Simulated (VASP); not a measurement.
MnHg: single point with r2SCAN

MnHg:

```
Mn Hg
1.0
     6.63000    0.00000    0.00000
     0.00000    3.31500    0.00000
     0.00000    0.00000    3.31500
Mn Hg
2 2
Cartesian
  1.6575 1.6575 1.6575
  4.9725 1.6575 1.6575
  0.0000 0.0000 0.0000
  3.3150 0.0000 0.0000
```

```json
{
  "Program": "VASP 6.6.1",
  "Task": "single point",
  "Functional": "r2SCAN",
  "Potentials or basis": "VASP PAW PBE potentials, release 64 (Mn_pv, Hg)",
  "Cutoff": "520 eV",
  "k mesh": "5 × 10 × 10",
  "Occupations": "fermi-dirac, width 0.05 eV",
  "Spin": "no spin polarisation"
}
```

```json
{
  "Pressure": "-18.0 GPa",
  "Band gap on the k mesh": "zero (bands 25 and 26 overlap by 0.59 eV)"
}
```

Levels at points of the mesh, in eV from the Fermi level:
```tsv
k point	band 22	band 23	band 24	band 25	band 26	band 27	band 28	band 29
(0.00, 0.00, 0.00)	-0.81	-0.53	-0.53	0.12	0.30	0.30	0.30	0.72
(0.00, 0.50, 0.00)	-0.92	-0.57	-0.53	-0.53	0.12	0.20	0.20	0.41
(0.00, 0.50, 0.50)	-0.92	-0.57	0.20	0.20	0.42	0.44	0.44	1.02
```

Wall time 4.2 min on 1 thread of Intel(R) Xeon(R) 6975P-C (Granite Rapids), on a shared host, peak memory 0.29 GiB.

Caveat: the cell stands under tension; the PAW data sets were made with another functional, which shifts forces and pressure a little; spin-orbit coupling is left out, which moves the levels of the heavy elements; the run has no spin polarisation. Spin polarisation is off, so any magnetic state and its effect on volume and gap are missing.
